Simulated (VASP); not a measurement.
# AlN (P6_3mc) in VASP: a series of runs

Runs on AlN. Level: LDA. Tasks: single point.

Program: VASP 6.6.1. These are calculated values, not measurements. Logs are shortened: lines on timing, memory, paths and dates and some standing lists are left out, and cuts for length are marked.

### Step 1. The cell of the first run

It takes space group P6_3mc (No. 186, hexagonal). The conventional cell has a = 3.146 Å, b = 3.146 Å, c = 5.051 Å, α = 90.00°, β = 90.00°, γ = 120.00°. Within 2.5 Å of Al (site symmetry 3m) lie 4 N at 1.91 to 1.93 Å. N (site symmetry 3m) has 4 Al at 1.91 to 1.93 Å within 2.5 Å.

### Step 2. Single point, LDA (10.82 Å³/atom)

File INCAR:

```
PREC = Accurate ; ENCUT = 600
EDIFF = 1E-6 ; ISMEAR = 0
SIGMA = 0.02 ; LREAL = F
LASPH = T ; NELM = 120
ALGO = Normal ; ISIF = 2
LWAVE = F ; LCHARG = T
LELF = T ; LVHAR = T
NBANDS = 16 ; GGA_COMPAT = F
```

File KPOINTS:

```
regular mesh
0
Gamma
  9 9 6
```

File POSCAR:

```
AlN
1.0
    3.1458182507      0.0000000000      0.0000000000
   -1.5729091254      2.7243585208      0.0000000000
    0.0000000000      0.0000000000      5.0509595462
Al N
2 2
Direct
    0.6666666667      0.3333333333      0.4993817017
    0.3333333333      0.6666666667      0.9993817017
    0.6666666667      0.3333333333      0.8806182983
    0.3333333333      0.6666666667      0.3806182983
```

Potentials or basis: VASP PAW LDA potentials, release 64 (Al, N).

Run with:

```bash
$ cat potpaw_LDA.64/Al/POTCAR potpaw_LDA.64/N/POTCAR > POTCAR
$ mpirun -np 1 vasp_std > vasp.out
```

OUTCAR:

```text
PREC = Accurate
   ENCUT = 600
   EDIFF = 1E-6
   ISMEAR = 0
   LREAL = F
   LASPH = T
   NELM = 120
   ISIF = 2

 ion  position               nearest neighbor table
   1  0.667  0.333  0.499-   4 1.91   4 1.91   4 1.91   3 1.93   2 3.11   2 3.11   2 3.11   2 3.11
                             2 3.11   2 3.11
   2  0.333  0.667  0.999-   3 1.91   3 1.91   3 1.91   4 1.93   1 3.11   1 3.11   1 3.11   1 3.11
                             1 3.11   1 3.11
   3  0.667  0.333  0.881-   2 1.91   2 1.91   2 1.91   1 1.93
   4  0.333  0.667  0.381-   1 1.91   1 1.91   1 1.91   2 1.93

  LATTYP: Found a hexagonal cell.
 ALAT       =     3.1458182507
 C/A-ratio  =     1.6056107326

  Lattice vectors:

 A1 = (   3.1458182507,   0.0000000000,   0.0000000000)
 A2 = (  -1.5729091254,   2.7243585208,   0.0000000000)
 A3 = (   0.0000000000,   0.0000000000,   5.0509595462)

Analysis of symmetry for initial positions (statically):
=====================================================================
 Subroutine PRICEL returns:
 Original cell was already a primitive cell.

 Routine SETGRP: Setting up the symmetry group for a
 hexagonal supercell.

 Subroutine GETGRP returns: Found 12 space group operations
 (whereof  6 operations were pure point group operations)
 out of a pool of 24 trial point group operations.

The static configuration has the point symmetry C_3v.
 The point group associated with its full space group is C_6v.

Analysis of symmetry for dynamics (positions and initial velocities):
=====================================================================
 Subroutine PRICEL returns:
 Original cell was already a primitive cell.

 Routine SETGRP: Setting up the symmetry group for a
 hexagonal supercell.

 Subroutine GETGRP returns: Found 12 space group operations
 (whereof  6 operations were pure point group operations)
 out of a pool of 24 trial point group operations.

The dynamic configuration has the point symmetry C_3v.
 The point group associated with its full space group is C_6v.

 Subroutine INISYM returns: Found 12 space group operations
 (whereof  6 operations are pure point group operations),
 and found     1 'primitive' translations

----------------------------------------------------------------------------------------

                                     Primitive cell
[... 95 lines left out ...]
   EDIFF  = 0.1E-05   stopping-criterion for ELM
   LREAL  =      F    real-space projection
   EDIFFG = 0.1E-04   stopping-criterion for IOM
   NSW    =      0    number of steps for IOM
   IBRION =     -1    ionic relax: 0-MD 1-quasi-New 2-CG
   NFREE  =      0    steps in history (QN), initial steepest desc. (CG)
   ISIF   =      2    stress and relaxation
   ISYM   =      2    0-nonsym 1-usesym 2-fastsym
   POTIM  = 0.5000    time-step for ionic-motion
   TEBEG  =    0.0;   TEEND  =   0.0 temperature during run
   PSTRESS=    0.0 pullay stress
   NELECT =      16.0000    total number of electrons
   NUPDOWN=      -1.0000    fix difference up-down
   EMIN   =  10.00;   EMAX   =-10.00  energy-range for DOS
   EFERMI =   0.00;   METHOD = LEGACY
   ISMEAR =     0;   SIGMA  =   0.02  broadening in eV -4-tet -1-fermi 0-gaus
   EFERMI_NEDOS =   21; number of points for ismear=-14 and -15
   IALGO  =     38    algorithm
   IMIX   =      4    mixing-type and parameters
     AMIX     =   0.40;   BMIX     =  1.00
     AMIX_MAG =   1.60;   BMIX_MAG =  1.00
  volume/ion in A,a.u.               =      10.82        73.03
  Fermi-wavevector in a.u.,A,eV,Ry     =   1.174873  2.220188 18.780481  1.380326
  Thomas-Fermi vector in A             =   2.311263
   LORBIT       =      0    0 simple, 1 ext, 2 COOP (PROOUT), +10 PAW based schemes
   GGA     = CA    functional components
   LHFCALC =     F    Hartree Fock is set to
   AEXX    =    0.0000 exact exchange contribution
   IVDW    =     0    specifies the selected vdW correction
   LEPSILON=     F    determine dielectric tensor
   LRPA    =     F    only Hartree local field effects (RPA)
 non-spin polarized calculation
 Gauss-broadening in eV      SIGMA  =   0.02
  energy-cutoff  :      600.00
  volume of cell :       43.29
 maximum number of plane-waves:      1466
 NGX is ok and might be reduce to    28

 number of electron      16.0000000 magnetization

 Free energy of the ion-electron system (eV)
  ---------------------------------------------------
  ext. energy  EPLUGINS =         0.00000000
  ---------------------------------------------------
  free energy    TOTEN  =       -32.76441633 eV

  energy without entropy =      -32.76441633  energy(sigma->0) =      -32.76441633

 E-fermi :   5.6934     XC(G=0): -11.0908

 val. band max:        5.5346392602   @ k =   0.0000   0.0000   0.0000
 cond. band min:       9.4640255337   @ k =   0.0000   0.0000   0.0000
 fundamental gap:      3.9293862735
 Fermi energy:         5.6933586117

 k-point     1 :       0.0000    0.0000    0.0000
  band No.  band energies     occupation
      1      -9.2656      2.00000
      2      -7.1671      2.00000
      3      -0.3482      2.00000
      4       4.7106      2.00000
      5       4.7106      2.00000
      6       5.3497      2.00000
[... 433 lines left out ...]
      3       0.9505      2.00000
      4       1.4069      2.00000
      5       1.4069      2.00000
      6       2.9087      2.00000
[... 8 lines left out ...]
     15      18.2228      0.00000
     16      19.9464      0.00000

 [... further k-points ...]

------------------------ aborting loop because EDIFF is reached ----------------------------------------

  FORCE on cell =-STRESS in cart. coord.  units (eV):
  Direction    XX          YY          ZZ          XY          YZ          ZX
  --------------------------------------------------------------------------------------
  -------------------------------------------------------------------------------------
  Total       -2.8549849     -2.8549849     -2.8629918      0.0000000      0.0000000      0.0000000
  in kB     -105.6677903   -105.6677903   -105.9641394      0.0000000      0.0000000      0.0000000
  external PRESSURE =    -105.7665734 kB  Pullay stress =       0.0000000 kB

 VOLUME and BASIS-vectors are now :
 -----------------------------------------------------------------------------
  energy-cutoff  :      600.00
  volume of cell :       43.29
      direct lattice vectors                 reciprocal lattice vectors
     3.145818251  0.000000000  0.000000000     0.317882319  0.183529442  0.000000000
    -1.572909125  2.724358521  0.000000000     0.000000000  0.367058885  0.000000000
     0.000000000  0.000000000  5.050959546     0.000000000  0.000000000  0.197982184

 POSITION                                       TOTAL-FORCE (eV/Angst)
 -----------------------------------------------------------------------------------
      1.57291      0.90812      2.52236         0.000000     -0.000000      0.010136
     -0.00000      1.81624      5.04784         0.000000      0.000000      0.010136
      1.57291      0.90812      4.44797        -0.000000      0.000000     -0.010136
     -0.00000      1.81624      1.92249        -0.000000     -0.000000     -0.010136
 -----------------------------------------------------------------------------------
    total drift:                               -0.000000      0.000000      0.000357

  FREE ENERGIE OF THE ION-ELECTRON SYSTEM (eV)
  ---------------------------------------------------
  free  energy   TOTEN  =       -32.7644163282 eV

  energy  without entropy=      -32.7644163282  energy(sigma->0) =      -32.76441633
```

OSZICAR:

```text
N       E                     dE             d eps       ncg     rms          rms(c)
DAV:   1     0.424165187846E+02    0.42417E+02   -0.77962E+03  1536   0.993E+02
DAV:   2    -0.342259285293E+02   -0.76642E+02   -0.70215E+02  2152   0.185E+02
DAV:   3    -0.376442402442E+02   -0.34183E+01   -0.34086E+01  1872   0.401E+01
DAV:   4    -0.376629624330E+02   -0.18722E-01   -0.18721E-01  1880   0.356E+00
DAV:   5    -0.376631547954E+02   -0.19236E-03   -0.19236E-03  1960   0.353E-01    0.120E+01
DAV:   6    -0.328746072057E+02    0.47885E+01   -0.11418E+01  1600   0.238E+01    0.422E+00
DAV:   7    -0.328262016933E+02    0.48406E-01   -0.48404E-01  1784   0.472E+00    0.274E+00
DAV:   8    -0.327671215914E+02    0.59080E-01   -0.76546E-02  1672   0.231E+00    0.377E-01
DAV:   9    -0.327642983931E+02    0.28232E-02   -0.64266E-03  1920   0.573E-01    0.230E-01
DAV:  10    -0.327644718363E+02   -0.17344E-03   -0.65941E-04  1696   0.163E-01    0.125E-01
DAV:  11    -0.327644170714E+02    0.54765E-04   -0.90383E-05  1816   0.703E-02    0.232E-02
DAV:  12    -0.327644163282E+02    0.74319E-06   -0.18655E-06  1584   0.107E-02
   1 F= -.32764416E+02 E0= -.32764416E+02  d E =-.103308E-31
```

Wall time 31 s (1 thread of Intel Xeon 8481C, shared host); peak memory 0.17 GiB.

What came out:

- Free energy: -32.7644 eV
- Pressure: -10.6 GPa
- Largest force: 0.010 eV/Å
- Band gap on the k mesh: 3.93 eV

Forces on the atoms (eV/Å):
```
Al   0.000  0.000  0.010
Al   0.000  0.000  0.010
N    0.000  0.000 -0.010
N    0.000  0.000 -0.010
```

Caveat: the cell stands under tension.

### Step 3. Single point, LDA (9.90 Å³/atom)

This run uses another cell than the first one, of 9.90 Å³/atom.

File INCAR:

```
  ALGO = Normal
  EDIFF = 1E-6
  ENCUT = 600
  GGA = CA
  GGA_COMPAT = False
  ISIF = 2
  ISMEAR = 0
  LASPH = True
  LCHARG = False
  LREAL = False
  LWAVE = False
  NBANDS = 16
  NELM = 120
  PREC = Accurate
  SIGMA = 0.02
```

File KPOINTS:

```
k-points
0
Gamma
  9 9 6
```

File POSCAR:

```
AlN
1.0
    3.0597543482      0.0000000000      0.0000000000
   -1.5298771741      2.6498249949      0.0000000000
    0.0000000000      0.0000000000      4.8857798418
Al N
2 2
Direct
    0.6666666667      0.3333333333      0.4987230880
    0.3333333333      0.6666666667      0.9987230880
    0.6666666667      0.3333333333      0.8812769120
    0.3333333333      0.6666666667      0.3812769120
```

Potentials or basis: VASP PAW LDA potentials, release 64 (Al, N).

Run with:

```bash
$ cat potpaw_LDA.64/Al/POTCAR potpaw_LDA.64/N/POTCAR > POTCAR
$ mpirun -np 1 vasp_std > vasp.out
```

Run time: 24 s. Hardware: 1 thread of Intel Xeon 8481C, shared host; peak memory 0.15 GiB.

Results (log left out):

```yaml
Free_energy: -32.8108 eV
Pressure: 7.4 GPa
Largest_force: 0.007 eV/Å
Band_gap_on_the_k_mesh: 4.69 eV
```

Forces in eV/Å, atoms in the order of the input:
```
Al   0.000  0.000 -0.007
Al   0.000  0.000 -0.007
N    0.000  0.000  0.007
N    0.000  0.000  0.007
```

Levels at points of the mesh, in eV from the valence-band top:
```tsv
k point	band 5	band 6	band 7	band 8	band 9	band 10	band 11	band 12
(0.00, 0.00, 0.00)	-0.93	-0.26	-0.26	0.00	4.69	6.96	10.91	11.28
(0.00, 0.00, 0.50)	-0.61	-0.61	-0.61	-0.61	6.85	6.85	10.57	10.57
```

Caveat: the cell stands under pressure. A k mesh can miss the band edges.

### Step 4. Single point, LDA

This run uses another cell than the first one, of 10.21 Å³/atom.

File INCAR:

```
PREC = Accurate ; ENCUT = 600
EDIFF = 1E-6 ; ISMEAR = 0
SIGMA = 0.02 ; LREAL = False
LASPH = True ; NELM = 120
ALGO = Normal ; ISIF = 2
LWAVE = False ; LCHARG = False
GGA = CA ; NBANDS = 16
GGA_COMPAT = False
```

File KPOINTS:

```
Automatic mesh
0
Gamma
  9 9 6
```

File POSCAR:

```
AlN
1.0
    3.0886169135      0.0000000000      0.0000000000
   -1.5443084567      2.6748207096      0.0000000000
    0.0000000000      0.0000000000      4.9431887025
Al N
2 2
Direct
    0.6666666667      0.3333333333      0.4990092645
    0.3333333333      0.6666666667      0.9990092645
    0.6666666667      0.3333333333      0.8809907355
    0.3333333333      0.6666666667      0.3809907355
```

Run with:

```bash
$ cat potpaw_LDA.64/Al/POTCAR potpaw_LDA.64/N/POTCAR > POTCAR
$ mpirun -np 1 vasp_std > vasp.out
```

It took 39 s on 1 thread of Intel Xeon (Emerald Rapids), shared host; peak memory 0.16 GiB.

Results (log left out):

```
Free energy            : -32.8422 eV
Pressure               : 0.5 GPa
Band gap on the k mesh : 4.42 eV
```

Levels at points of the mesh, in eV from the valence-band top:
```
           k point  band 6  band 7  band 8  band 9  band 10  band 11
(0.00, 0.00, 0.00)   -0.23   -0.23    0.00    4.42     6.73    10.66
(0.00, 0.00, 0.50)   -0.57   -0.57   -0.57    6.61     6.61    10.32
```

A k mesh can miss the band edges.

### Step 5. Single point, LDA (10.52 Å³/atom)

This run uses another cell than the first one, of 10.52 Å³/atom.

File INCAR:

```
PREC     = Accurate       # precision mode
ENCUT    = 600            # plane-wave cutoff, eV
EDIFF    = 1E-6           # SCF threshold, eV
ISMEAR   = 0              # smearing method
SIGMA    = 0.02           # smearing width, eV
LREAL    = False          # projectors in reciprocal space
LASPH    = True           # aspherical terms in the spheres
NELM     = 120            # most SCF steps
ALGO     = Normal         # electronic algorithm
ISIF     = 2              # what is computed and relaxed
LWAVE    = False          # write WAVECAR
LCHARG   = False          # write CHGCAR
GGA      = CA             # functional
NBANDS   = 16             # bands
GGA_COMPAT= False
```

KPOINTS is that of step 4.

File POSCAR:

```
AlN
1.0
    3.1176862317      0.0000000000      0.0000000000
   -1.5588431158      2.6999954777      0.0000000000
    0.0000000000      0.0000000000      4.9969809636
Al N
2 2
Direct
    0.6666666667      0.3333333333      0.4991735558
    0.3333333333      0.6666666667      0.9991735558
    0.6666666667      0.3333333333      0.8808264442
    0.3333333333      0.6666666667      0.3808264442
```

Run with:

```bash
$ cat potpaw_LDA.64/Al/POTCAR potpaw_LDA.64/N/POTCAR > POTCAR
$ mpirun -np 1 vasp_std > vasp.out
```

It took 23 s on 1 thread of Intel Xeon (Emerald Rapids), shared host; peak memory 0.17 GiB.

Results (log left out):

```yaml
Free_energy: -32.8245 eV
Pressure: -5.4 GPa
Largest_force: 0.008 eV/Å
Band_gap_on_the_k_mesh: 4.17 eV
```

Forces on the atoms (eV/Å):
```
Al   0.000  0.000  0.008
Al   0.000  0.000  0.008
N    0.000  0.000 -0.008
N    0.000  0.000 -0.008
```

Levels at points of the mesh, in eV from the valence-band top:
```csv
k point,band 4,band 5,band 6,band 7,band 8,band 9,band 10,band 11,band 12,band 13
"(0.00, 0.00, 0.00)",-0.86,-0.86,-0.21,-0.21,0.00,4.17,6.50,10.42,10.91,10.91
"(0.00, 0.00, 0.50)",-3.32,-0.54,-0.54,-0.54,-0.54,6.36,6.36,10.08,10.08,11.23
```

Caveat: the cell stands under tension. A k mesh can miss the band edges.

### Step 6. The runs side by side

| cell | gap on the mesh (eV) | pressure (GPa) | largest force (eV/Å) |
| --- | --- | --- | --- |
| a = 3.146, b = 3.146, c = 5.051 Å, angles 90.0, 90.0, 120.0°, 4 atoms, atomic positions A | 3.93 | -10.6 | 0.01 |
| a = 3.060, b = 3.060, c = 4.886 Å, angles 90.0, 90.0, 120.0°, 4 atoms, atomic positions B | 4.69 | 7.4 | 0.01 |
| a = 3.089, b = 3.089, c = 4.943 Å, angles 90.0, 90.0, 120.0°, 4 atoms, atomic positions C | 4.42 | 0.5 | - |
| a = 3.118, b = 3.118, c = 4.997 Å, angles 90.0, 90.0, 120.0°, 4 atoms, atomic positions D | 4.17 | -5.4 | 0.01 |

Alike in all rows: task single point; level LDA; potentials or basis VASP PAW LDA potentials, release 64 (Al, N); no spin polarisation; k mesh 9 × 9 × 6; cutoff (eV) 600; smearing gaussian 0.02 eV.

Caveats: the cell stands under tension (at least some runs); the cell stands under pressure (at least some runs).

Total energies depend on the potentials used, so only differences within one code and one set of settings carry meaning.
